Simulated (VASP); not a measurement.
# Fe (Fm-3m) in VASP: further runs

Runs on Fe. Level: LDA. Tasks: single point, relaxation of cell and atoms.

All numbers are computed with VASP 6.6.1; they aren't measurements. Logs are shortened: lines on timing, memory, paths and dates and some standing lists are left out, and cuts for length are marked.

## (1) The cell of the first run

Symmetry: Fm-3m, No. 225, cubic system. The conventional cell has a = 3.505 Å, b = 3.505 Å, c = 3.505 Å, α = 90.00°, β = 90.00°, γ = 90.00°. Within 3.3 Å of Fe (site symmetry m-3m) lie 12 Fe at 2.48 Å.

## (2) Single point, LDA (volume scaled by 1.12)

The input, INCAR:

```
SYSTEM = Fe
PREC = Accurate
ENCUT = 520
EDIFF = 1E-6
ISMEAR = -1
SIGMA = 0.1
LREAL = .FALSE.
LASPH = .TRUE.
NELM = 60
ALGO = Normal
ISIF = 2
LWAVE = .FALSE.
LCHARG = .FALSE.
GGA = CA
NBANDS = 10
```

The input, KPOINTS:

```
regular mesh
0
G
  18 18 18
  0 0 0
```

The input, POSCAR:

```
Fe
1.0
    0.0000000000      1.7524566308      1.7524566308
    1.7524566308      0.0000000000      1.7524566308
    1.7524566308      1.7524566308      0.0000000000
Fe
1
Direct
    0.0000000000      0.0000000000      0.0000000000
```

Potentials or basis: VASP PAW LDA potentials, release 64 (Fe).

Command:

```sh
$ cat potpaw_LDA.64/Fe/POTCAR > POTCAR
$ mpirun -np 1 vasp_std > vasp.out
```

OUTCAR:

```text
SYSTEM = Fe
   PREC = Accurate
   ENCUT = 520
   EDIFF = 1E-6
   ISMEAR = -1
   LREAL = .FALSE.
   LASPH = .TRUE.
   NELM = 60
   ISIF = 2
   GGA = CA

 ion  position               nearest neighbor table
   1  0.000  0.000  0.000-

  LATTYP: Found a face centered cubic cell.
 ALAT       =     3.5049132616

  Lattice vectors:

 A1 = (   0.0000000000,   1.7524566308,   1.7524566308)
 A2 = (   1.7524566308,   0.0000000000,   1.7524566308)
 A3 = (   1.7524566308,   1.7524566308,   0.0000000000)

Analysis of symmetry for initial positions (statically):
=====================================================================
 Subroutine PRICEL returns:
 Original cell was already a primitive cell.

 Routine SETGRP: Setting up the symmetry group for a
 face centered cubic supercell.

 Subroutine GETGRP returns: Found 48 space group operations
 (whereof 48 operations were pure point group operations)
 out of a pool of 48 trial point group operations.

The static configuration has the point symmetry O_h .

Analysis of symmetry for dynamics (positions and initial velocities):
=====================================================================
 Subroutine PRICEL returns:
 Original cell was already a primitive cell.

 Routine SETGRP: Setting up the symmetry group for a
 face centered cubic supercell.

 Subroutine GETGRP returns: Found 48 space group operations
 (whereof 48 operations were pure point group operations)
 out of a pool of 48 trial point group operations.

The dynamic configuration has the point symmetry O_h .

 Subroutine INISYM returns: Found 48 space group operations
 (whereof 48 operations are pure point group operations),
 and found     1 'primitive' translations

----------------------------------------------------------------------------------------

                                     Primitive cell

  volume of cell :      10.7640

  direct lattice vectors                    reciprocal lattice vectors
     0.000000000  1.752456631  1.752456631    -0.285313765  0.285313765  0.285313765
     1.752456631  0.000000000  1.752456631     0.285313765 -0.285313765  0.285313765
     1.752456631  1.752456631  0.000000000     0.285313765  0.285313765 -0.285313765

  length of vectors
     2.478347935  2.478347935  2.478347935     0.494177938  0.494177938  0.494177938

  position of ions in fractional coordinates (direct lattice)
     0.000000000  0.000000000  0.000000000

  ion indices of the primitive-cell ions
   primitive index   ion index
                 1           1

----------------------------------------------------------------------------------------

 KPOINTS: regular mesh

Automatic generation of k-mesh.
 Grid dimensions read from file:
 generate k-points for:   18   18   18

 Generating k-lattice:

  Cartesian coordinates                     Fractional coordinates (reciprocal lattice)
    -0.015850765  0.015850765  0.015850765     0.055555556  0.000000000  0.000000000
     0.015850765 -0.015850765  0.015850765     0.000000000  0.055555556  0.000000000
     0.015850765  0.015850765 -0.015850765     0.000000000  0.000000000  0.055555556

  Length of vectors
     0.027454330  0.027454330  0.027454330

  Shift w.r.t. Gamma in fractional coordinates (k-lattice)
     0.000000000  0.000000000  0.000000000

 Subroutine IBZKPT returns following result:
 ===========================================

 Found    195 irreducible k-points:

 Following reciprocal coordinates:
            Coordinates               Weight
  0.000000  0.000000  0.000000      1.000000
  0.055556  0.000000  0.000000      8.000000
  0.111111  0.000000  0.000000      8.000000
  0.166667  0.000000  0.000000      8.000000
  0.222222  0.000000  0.000000      8.000000
  0.277778  0.000000  0.000000      8.000000
[... 16 lines left out ...]
 -0.277778  0.055556  0.000000     24.000000
 -0.222222  0.055556  0.000000     24.000000
 [... further k-points ...]
   k-points           NKPTS =    195   k-points in BZ     NKDIM =    195   number of bands    NBANDS=     10
   number of dos      NEDOS =    301   number of ions     NIONS =      1
   total plane-waves  NPLWV =   5832
   dimension x,y,z NGX =    18 NGY =   18 NGZ =   18
   dimension x,y,z NGXF=    36 NGYF=   36 NGZF=   36
   ions per type =               1
   NGX,Y,Z   is equivalent  to a cutoff of  12.07, 12.07, 12.07 a.u.
   NGXF,Y,Z  is equivalent  to a cutoff of  24.15, 24.15, 24.15 a.u.
 SYSTEM =  Fe
   PREC   = accura    normal or accurate (medium, high low for compatibility)
   ISTART =      0    job   : 0-new  1-cont  2-samecut
   ICHARG =      2    charge: 1-file 2-atom 10-const
   ISPIN  =      1    spin polarized calculation?
   LNONCOLLINEAR =      F non collinear calculations
   LSORBIT =      F    spin-orbit coupling
   LASPH  =      T    aspherical Exc in radial PAW
   ENCUT  =  520.0 eV  38.22 Ry    6.18 a.u.   4.61  4.61  4.61*2*pi/ulx,y,z
   NELM   =     60;   NELMIN=  2; NELMDL= -5     # of ELM steps
   EDIFF  = 0.1E-05   stopping-criterion for ELM
   LREAL  =      F    real-space projection
   EDIFFG = 0.1E-04   stopping-criterion for IOM
   NSW    =      0    number of steps for IOM
   IBRION =     -1    ionic relax: 0-MD 1-quasi-New 2-CG
   NFREE  =      0    steps in history (QN), initial steepest desc. (CG)
   ISIF   =      2    stress and relaxation
   ISYM   =      2    0-nonsym 1-usesym 2-fastsym
   POTIM  = 0.5000    time-step for ionic-motion
   TEBEG  =    0.0;   TEEND  =   0.0 temperature during run
   PSTRESS=    0.0 pullay stress
   NELECT =       8.0000    total number of electrons
   NUPDOWN=      -1.0000    fix difference up-down
   EMIN   =  10.00;   EMAX   =-10.00  energy-range for DOS
   EFERMI =   0.00;   METHOD = LEGACY
   ISMEAR =    -1;   SIGMA  =   0.10  broadening in eV -4-tet -1-fermi 0-gaus
   EFERMI_NEDOS =   21; number of points for ismear=-14 and -15
   IALGO  =     38    algorithm
   IMIX   =      4    mixing-type and parameters
     AMIX     =   0.40;   BMIX     =  1.00
     AMIX_MAG =   1.60;   BMIX_MAG =  1.00
  volume/ion in A,a.u.               =      10.76        72.64
  Fermi-wavevector in a.u.,A,eV,Ry     =   1.482908  2.802290 29.919432  2.199016
  Thomas-Fermi vector in A             =   2.596636
   LORBIT       =      0    0 simple, 1 ext, 2 COOP (PROOUT), +10 PAW based schemes
   GGA     = CA    functional components
   LHFCALC =     F    Hartree Fock is set to
   AEXX    =    0.0000 exact exchange contribution
   IVDW    =     0    specifies the selected vdW correction
   LEPSILON=     F    determine dielectric tensor
   LRPA    =     F    only Hartree local field effects (RPA)
 non-spin polarized calculation
  energy-cutoff  :      520.00
  volume of cell :       10.76
 maximum number of plane-waves:       303
   NGX =  9   NGY =  9   NGZ =  9

 number of electron       7.9999998 magnetization

 Free energy of the ion-electron system (eV)
  ---------------------------------------------------
  ext. energy  EPLUGINS =         0.00000000
  ---------------------------------------------------
  free energy    TOTEN  =        -9.23067283 eV

  energy without entropy =       -9.16925349  energy(sigma->0) =       -9.19996316

 E-fermi :   6.0874     XC(G=0): -13.7591

 val. band max:        6.0834585932   @ k =   0.1667   0.0556   0.0000
 cond. band min:       6.1014422164   @ k =  -0.4444   0.4444   0.0556
 fundamental gap:      0.0179836233
 Fermi energy:         6.0873708168

 k-point     1 :       0.0000    0.0000    0.0000
  band No.  band energies     occupation
      1      -2.4095      2.00000
      2       4.5569      2.00000
      3       4.5569      2.00000
      4       4.5569      2.00000
      5       6.0157      1.34385
      6       6.0157      1.34385
      7      29.0720      0.00000
      8      34.0975      0.00000
      9      34.0975      0.00000
     10      34.0975      0.00000

 k-point     2 :       0.0556    0.0000    0.0000
  band No.  band energies     occupation
      1      -2.2829      2.00000
      2       4.5113      2.00000
      3       4.5932      2.00000
      4       4.5932      2.00000
      5       5.9984      1.41779
      6       5.9984      1.41779
      7      28.9107      0.00000
      8      32.5897      0.00000
      9      33.9234      0.00000
     10      33.9234      0.00000

 k-point     3 :       0.1111    0.0000    0.0000
  band No.  band energies     occupation
      1      -1.9108      2.00000
      2       4.3879      2.00000
      3       4.6873      2.00000
      4       4.6873      2.00000
      5       5.9614      1.55778
      6       5.9614      1.55778
      7      27.9315      0.00000
      8      30.8592      0.00000
      9      33.5457      0.00000
     10      33.5457      0.00000

 k-point     4 :       0.1667    0.0000    0.0000
  band No.  band energies     occupation
      1      -1.3189      2.00000
      2       4.2267      2.00000
      3       4.7911      2.00000
      4       4.7911      2.00000
      5       5.9535      1.58466
      6       5.9535      1.58466
      7      25.7340      0.00000
      8      30.1697      0.00000
      9      33.1466      0.00000
     10      33.1466      0.00000
[... 222 lines left out ...]
 k-point    22 :      -0.3333    0.0556    0.0000
  band No.  band energies     occupation
      1       1.1913      2.00000
      2       4.4856      2.00000
      3       4.6013      2.00000
      4       4.6890      2.00000
      5       6.4536      0.05007
      6       6.9334      0.00042
      7      17.5913      0.00000
      8      27.7493      0.00000
      9      30.9351      0.00000
     10      33.6810      0.00000

 k-point    23 :      -0.2778    0.0556    0.0000
  band No.  band energies     occupation
      1       0.5995      2.00000
      2       4.0885      2.00000
      3       4.7190      2.00000
      4       4.8012      1.99999
      5       6.1507      0.69357
      6       6.6157      0.01010
      7      19.9024      0.00000
      8      28.1083      0.00000
      9      31.3956      0.00000
     10      34.3596      0.00000

 k-point    24 :      -0.2222    0.0556    0.0000
  band No.  band energies     occupation
      1      -0.1906      2.00000
      2       4.0139      2.00000
      3       4.8119      1.99999
      4       4.8834      1.99999
      5       5.9004      1.73291
      6       6.3375      0.15156
      7      22.3979      0.00000
      8      28.5213      0.00000
      9      31.9600      0.00000
     10      34.4906      0.00000

 [... further k-points ...]
[... 5 lines left out ...]
  --------------------------------------------------------------------------------------
  -------------------------------------------------------------------------------------
  Total       -2.0012619     -2.0012619     -2.0012619      0.0000000     -0.0000000      0.0000000
  in kB     -297.8809147   -297.8809147   -297.8809147      0.0000000     -0.0000000      0.0000000
  external PRESSURE =    -297.8809147 kB  Pullay stress =       0.0000000 kB

 VOLUME and BASIS-vectors are now :
 -----------------------------------------------------------------------------
  energy-cutoff  :      520.00
  volume of cell :       10.76
      direct lattice vectors                 reciprocal lattice vectors
     0.000000000  1.752456631  1.752456631    -0.285313765  0.285313765  0.285313765
     1.752456631  0.000000000  1.752456631     0.285313765 -0.285313765  0.285313765
     1.752456631  1.752456631  0.000000000     0.285313765  0.285313765 -0.285313765

 POSITION                                       TOTAL-FORCE (eV/Angst)
 -----------------------------------------------------------------------------------
      0.00000      0.00000      0.00000         0.000000      0.000000      0.000000
 -----------------------------------------------------------------------------------
    total drift:                                0.000000     -0.000000      0.000000

  FREE ENERGIE OF THE ION-ELECTRON SYSTEM (eV)
  ---------------------------------------------------
  free  energy   TOTEN  =        -9.2306728286 eV

  energy  without entropy=       -9.1692534923  energy(sigma->0) =       -9.19996316
```

It took 28 s on 1 thread of AMD EPYC 7R13, shared host; peak memory 0.1 GiB.

Results:

- Free energy: -9.2307 eV
- Pressure: -29.8 GPa
- Band gap on the k mesh: zero (band 4 reaches 7.27 eV, above the bottom of band 5 at 5.43 eV)

Caveat: the run has no spin polarisation. Spin polarisation is off, so any magnetic state and its effect on volume and gap are missing.

(Continued in part 2 of 2.)
